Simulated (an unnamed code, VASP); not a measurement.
**One calculation of NaTe2, two programs**

The input INCAR:

```
PREC = Accurate ; ENCUT = 600
EDIFF = 1E-6 ; ISMEAR = 0
SIGMA = 0.1 ; LREAL = False
LASPH = True ; NELM = 80
ALGO = Fast ; ISIF = 3
LWAVE = False ; LCHARG = False
GGA = PE ; IBRION = 2
NSW = 100 ; EDIFFG = -0.01
```

File KPOINTS:

```
Automatic mesh
0
Gamma
  10 10 10
```

POSCAR

```
NaTe2
1.0
    4.4989578000      0.0000000000      0.0000000000
    0.0000000000      4.4989578000      0.0000000000
    0.0000000000      0.0000000000      4.9805313000
Na Te
1 2
Direct
    0.5000000000      0.5000000000      0.0000000000
    0.5000000000      0.0000000000      0.5000000000
    0.0000000000      0.5000000000      0.5000000000
```

Input for the unnamed code:

```yaml
crystal:
  lattice:
    - [4.4989578, 0.0, 0.0]
    - [0.0, 4.4989578, 0.0]
    - [0.0, 0.0, 4.9805313]
  atoms:
    - { symbol: Na, position: [0.5, 0.5, 0.0] }
    - { symbol: Te, position: [0.5, 0.0, 0.5] }
    - { symbol: Te, position: [0.0, 0.5, 0.5] }
basis:
  ecutwfc: 420
kpoints:
  mp_grid: { grid: [10, 10, 10] }
hamiltonian:
  xc: pbe
scf:
  occupations: { method: gaussian, width: 0.1 }
output:
  forces: true
  stress: true
  eigenvalues: true
relax:
  adjacent_minimum: "off"
  f_tol: 0.01
  max_steps: 80
  cell: { stress_tol: 0.05 }
```

Alike in both runs: task relaxation of cell and atoms; functional PBE; k mesh 10 × 10 × 10; occupations gaussian, width 0.1 eV; no spin polarisation.

```csv
,VASP,unnamed code
version,VASP 6.6.1,unnamed code
potentials or method,"VASP PAW PBE potentials, release 64 (Na_pv, Te)","scalar-relativistic, plane waves, PAW"
plane-wave cutoff (eV),600,420
valence electrons in the cell,19,41
```

|  | VASP | unnamed code | unnamed code less VASP |
| --- | --- | --- | --- |
| gap on the k mesh at the Fermi level, each at its own relaxed structure (eV) | none | none | - |
| relaxed volume (Å³/atom) | 33.60 | 33.60 | +0.002 |
| relaxed length of the cell vector where the two differ most in proportion (Å) | 4.987 | 4.985 | -0.0018 |

A gap of «none» marks a metal or a gap that the smearing closes. VASP's potentials hold 19 valence electrons a cell and the unnamed code's 41, so a difference there can come from the potentials and not from the codes.

Neither program's run includes spin-orbit coupling.

How long it took:

|  | unnamed code | VASP |
| --- | --- | --- |
| wall time | 39 s | not given |
| run on | 1 thread | 1 core |
| processor | Arm Neoverse V2 | virtual AMD Turin |
| launch command | `dft run input.yaml --threads 1 --pin off --max-ram 3072MiB --backend cpu --events-out ev --progress --plain --runs-dir out` | `mpirun -np 1 vasp_std > vasp.out` |

Each time is that of a single run on a shared host, so it is rough. The unnamed code's time covers its whole relaxation, of 3 steps. The unnamed code was a development build. These times show the scale of the cost.
